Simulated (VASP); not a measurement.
# SiO2 (P3_221) in VASP: single point with PBE

Aim: the single point of SiO2 with PBE.

Everything below comes from runs of VASP 6.6.1. Logs are shortened: lines on timing, memory, paths and dates and some standing lists are left out, and cuts for length are marked.

### 1 The cell of the first run

The structure is trigonal, space group P3_221 (No. 154). Conventional cell: a = 5.018 Å, b = 5.018 Å, c = 5.510 Å, α = 90.00°, β = 90.00°, γ = 120.00°. Si (site symmetry 2) has 4 O at 1.63 Å within 2.2 Å. Within 2.2 Å of O (site symmetry 1) lie 2 Si at 1.63 Å. O (site symmetry 1) has 2 Si at 1.63 Å within 2.2 Å.

### 2 Single point, PBE

INCAR reads:

```
SYSTEM = SiO2
  ALGO = Normal
  EDIFF = 1E-6
  ENCUT = 520
  GGA = PE
  ISIF = 2
  ISMEAR = 0
  LASPH = .True.
  LCHARG = .True.
  LELF = .True.
  LREAL = Auto
  LVHAR = .True.
  LWAVE = .False.
  NBANDS = 91
  NELM = 80
  PREC = Accurate
  SIGMA = 0.01
```

KPOINTS reads:

```
Automatic mesh
0
Gamma
  2 2 2
  0.5 0.5 0.5
```

POSCAR reads:

```
SiO2
1.0
    5.0184321724      0.0000000000     -5.5095000252
   -2.5092160862     -4.3460897484     -5.5095000252
   -2.5092160862      4.3460897484     -5.5095000252
Si O
9 18
Direct
    0.0634152480      0.0634152480      0.5398361707
    0.7300819146      0.7300819146      0.2065028374
    0.3967485813      0.3967485813      0.8731695041
    0.5078596924      0.9842806152      0.5078596924
    0.1745263591      0.6509472818      0.1745263591
    0.8411930258      0.3176139485      0.8411930258
    0.4287250596      0.9523041369      0.9523041369
    0.0953917263      0.6189708035      0.6189708035
    0.7620583929      0.2856374702      0.2856374702
    0.3445972173      0.1862269138      0.9301919123
    0.0112638840      0.8528935805      0.5968585790
    0.6779305506      0.5195602471      0.2635252456
    0.4857474679      0.9001527728      0.7417824693
    0.1524141345      0.5668194395      0.4084491360
    0.8190808012      0.2334861062      0.0751158027
    0.6306713582      0.3746363568      0.7890416617
    0.2973380249      0.0413030234      0.4557083284
    0.9640046916      0.7079696901      0.1223749951
    0.5928087439      0.1784034389      0.4344384404
    0.2594754106      0.8450701056      0.1011051071
    0.9261420772      0.5117367723      0.7677717738
    0.9899939960      0.1483642995      0.7339589945
    0.6566606626      0.8150309661      0.4006256612
    0.3233273293      0.4816976328      0.0672923278
    0.9561812167      0.2122162182      0.3705865217
    0.6228478834      0.8788828849      0.0372531884
    0.2895145500      0.5455495515      0.7039198550
```

Potentials or basis: VASP PAW PBE potentials, release 64 (Si, O).

On the command line:

```bash
cat potpaw_PBE.64/Si/POTCAR potpaw_PBE.64/O/POTCAR > POTCAR
mpirun -np 1 vasp_std > vasp.out
```

OUTCAR:

```text
SYSTEM = SiO2
   EDIFF = 1E-6
   ENCUT = 520
   GGA = PE
   ISIF = 2
   ISMEAR = 0
   LASPH = .True.
   LREAL = Auto
   NELM = 80
   PREC = Accurate

 ion  position               nearest neighbor table
   1  0.063  0.063  0.540-  17 1.63  25 1.63  11 1.63  22 1.63   4 3.12   9 3.12   6 3.12   8 3.12

   2  0.730  0.730  0.207-  26 1.63  18 1.63  12 1.63  23 1.63   9 3.12   7 3.12   4 3.12   5 3.12

   3  0.397  0.397  0.873-  16 1.63  27 1.63  24 1.63  10 1.63   7 3.12   5 3.12   8 3.12   6 3.12
[... 17 lines left out ...]
  14  0.152  0.567  0.408-   5 1.63   8 1.63
  15  0.819  0.233  0.075-   6 1.63   9 1.63
[... 10 lines left out ...]
  26  0.623  0.879  0.037-   2 1.63   7 1.63
  27  0.290  0.546  0.704-   3 1.63   8 1.63

  LATTYP: Found a trigonal (rhomboedric) cell.
 ALAT       =     7.4524661688
 COS(alpha) =     0.3198145303

  Lattice vectors:

 A1 = (   5.0184321724,   0.0000000000,  -5.5095000252)
 A2 = (  -2.5092160862,  -4.3460897484,  -5.5095000252)
 A3 = (  -2.5092160862,   4.3460897484,  -5.5095000252)

Analysis of symmetry for initial positions (statically):
=====================================================================
 Subroutine PRICEL returns following result:

  LATTYP: Found a hexagonal cell.
 ALAT       =     5.0184321723
 C/A-ratio  =     1.0978528424

  Lattice vectors:

 A1 = (   2.5092160862,   4.3460897484,   0.0000000006)
 A2 = (   2.5092160862,  -4.3460897484,   0.0000000006)
 A3 = (  -0.0000000000,  -0.0000000000,  -5.5095000246)

   3 primitive cells build up your supercell.

 Routine SETGRP: Setting up the symmetry group for a
 trigonal (rhombohedral) supercell.

 Subroutine GETGRP returns: Found  3 space group operations
 (whereof  1 operations were pure point group operations)
 out of a pool of 12 trial point group operations.

The static configuration has the point symmetry C_1 .
 The point group associated with its full space group is C_3 .

Analysis of symmetry for dynamics (positions and initial velocities):
=====================================================================
 Subroutine PRICEL returns following result:

  LATTYP: Found a hexagonal cell.
 ALAT       =     5.0184321723
 C/A-ratio  =     1.0978528424

  Lattice vectors:

 A1 = (   2.5092160862,   4.3460897484,   0.0000000006)
 A2 = (   2.5092160862,  -4.3460897484,   0.0000000006)
 A3 = (  -0.0000000000,  -0.0000000000,  -5.5095000246)

   3 primitive cells build up your supercell.

 Routine SETGRP: Setting up the symmetry group for a
 trigonal (rhombohedral) supercell.

[... 108 lines left out ...]
   NUPDOWN=      -1.0000    fix difference up-down
   EMIN   =  10.00;   EMAX   =-10.00  energy-range for DOS
   EFERMI =   0.00;   METHOD = LEGACY
   ISMEAR =     0;   SIGMA  =   0.01  broadening in eV -4-tet -1-fermi 0-gaus
   EFERMI_NEDOS =   21; number of points for ismear=-14 and -15
   IALGO  =     38    algorithm
   IMIX   =      4    mixing-type and parameters
     AMIX     =   0.40;   BMIX     =  1.00
     AMIX_MAG =   1.60;   BMIX_MAG =  1.00
  volume/ion in A,a.u.               =      13.35        90.10
  Fermi-wavevector in a.u.,A,eV,Ry     =   1.205671  2.278388 19.778018  1.453643
  Thomas-Fermi vector in A             =   2.341361
   LORBIT       =      0    0 simple, 1 ext, 2 COOP (PROOUT), +10 PAW based schemes
   GGA     = PE    functional components
   LHFCALC =     F    Hartree Fock is set to
   AEXX    =    0.0000 exact exchange contribution
   IVDW    =     0    specifies the selected vdW correction
   LEPSILON=     F    determine dielectric tensor
   LRPA    =     F    only Hartree local field effects (RPA)
 non-spin polarized calculation
 Gauss-broadening in eV      SIGMA  =   0.01
  energy-cutoff  :      520.00
  volume of cell :      360.50
 maximum number of plane-waves:      9710
   NGX = 27   NGY = 27   NGZ = 27

 number of electron     144.0000005 magnetization

 Free energy of the ion-electron system (eV)
  ---------------------------------------------------
  ext. energy  EPLUGINS =         0.00000000
  ---------------------------------------------------
  free energy    TOTEN  =      -213.44795479 eV

  energy without entropy =     -213.44795479  energy(sigma->0) =     -213.44795479

 E-fermi :   0.6709     XC(G=0):  -8.9031

 val. band max:        0.6169322033   @ k =   0.2500   0.2500   0.2500
 cond. band min:       6.9014776888   @ k =   0.2500   0.2500   0.2500
 fundamental gap:      6.2845454855
 Fermi energy:         0.6708933870

 k-point     1 :       0.2500    0.2500    0.2500
  band No.  band energies     occupation
      1     -18.4923      2.00000
      2     -18.0761      2.00000
      3     -17.9734      2.00000
      4     -17.8638      2.00000
      5     -17.6952      2.00000
      6     -17.5466      2.00000
[... 76 lines left out ...]
     83      10.5251      0.00000
     84      10.5399      0.00000

 k-point     2 :      -0.2500    0.2500    0.2500
  band No.  band energies     occupation
      1     -18.3786      2.00000
      2     -18.1674      2.00000
      3     -18.1272      2.00000
      4     -17.8901      2.00000
      5     -17.6919      2.00000
      6     -17.4691      2.00000
[... 76 lines left out ...]
     83      10.2436      0.00000
     84      10.4402      0.00000
 [bands above 84 left out]

------------------------ aborting loop because EDIFF is reached ----------------------------------------

  FORCE on cell =-STRESS in cart. coord.  units (eV):
  Direction    XX          YY          ZZ          XY          YZ          ZX
  --------------------------------------------------------------------------------------
  -------------------------------------------------------------------------------------
  Total        0.3010785      0.3010785      0.3211667      0.0000000      0.0000000      0.0000000
  in kB        1.3381047      1.3381047      1.4273843      0.0000000      0.0000000      0.0000000
  external PRESSURE =       1.3678646 kB  Pullay stress =       0.0000000 kB

 VOLUME and BASIS-vectors are now :
 -----------------------------------------------------------------------------
  energy-cutoff  :      520.00
  volume of cell :      360.50
      direct lattice vectors                 reciprocal lattice vectors
     5.018432172  0.000000000 -5.509500025     0.132843614  0.000000000 -0.060501558
    -2.509216086 -4.346089748 -5.509500025    -0.066421807 -0.115045945 -0.060501558
    -2.509216086  4.346089748 -5.509500025    -0.066421807  0.115045945 -0.060501558

 POSITION                                       TOTAL-FORCE (eV/Angst)
 -----------------------------------------------------------------------------------
     -1.19544      2.07057     -3.67300         0.007894     -0.013764      0.000030
      1.31377     -2.27552     -9.18250         0.007894     -0.013764      0.000030
     -1.19544      2.07057     -9.18250         0.007894     -0.013764      0.000030
     -1.19544     -2.07057    -11.01900         0.007973      0.013719      0.000030
     -1.19544     -2.07057     -5.50950         0.007973      0.013719      0.000030
      1.31377      2.27552    -11.01900         0.007973      0.013719      0.000030
[... 19 lines left out ...]
      0.82694     -3.65780     -8.47903        -0.006668      0.007110      0.002592
     -1.68228      0.68829     -8.47903        -0.006668      0.007110      0.002592
 -----------------------------------------------------------------------------------
    total drift:                                0.000006      0.000011      0.000075

  FREE ENERGIE OF THE ION-ELECTRON SYSTEM (eV)
  ---------------------------------------------------
  free  energy   TOTEN  =      -213.4479547852 eV

  energy  without entropy=     -213.4479547852  energy(sigma->0) =     -213.44795479
```

Run time: 83 s. Hardware: 1 thread of Intel Xeon 6975P-C (Granite Rapids), shared host; peak memory 0.39 GiB.

What came out:

```
Free energy            : -213.4480 eV
Pressure               : 0.1 GPa
Largest force          : 0.016 eV/Å
Band gap on the k mesh : 6.28 eV
```

Forces in eV/Å, atoms in the order of the input:
```
Si   0.008 -0.014  0.000
Si   0.008 -0.014  0.000
Si   0.008 -0.014  0.000
Si   0.008  0.014  0.000
Si   0.008  0.014  0.000
Si   0.008  0.014  0.000
Si  -0.016  0.000  0.000
Si  -0.016  0.000  0.000
Si  -0.016  0.000  0.000
O    0.009 -0.002 -0.003
O    0.009 -0.002 -0.003
O    0.009 -0.002 -0.003
O   -0.006 -0.007 -0.003
O   -0.006 -0.007 -0.003
O   -0.006 -0.007 -0.003
O   -0.003  0.009 -0.003
O   -0.003  0.009 -0.003
O   -0.003  0.009 -0.003
O    0.009  0.002  0.003
O    0.009  0.002  0.003
O    0.009  0.002  0.003
O   -0.003 -0.009  0.003
O   -0.003 -0.009  0.003
O   -0.003 -0.009  0.003
O   -0.007  0.007  0.003
O   -0.007  0.007  0.003
O   -0.007  0.007  0.003
```

Caveat: a shifted mesh leaves out Γ, where band edges can lie.
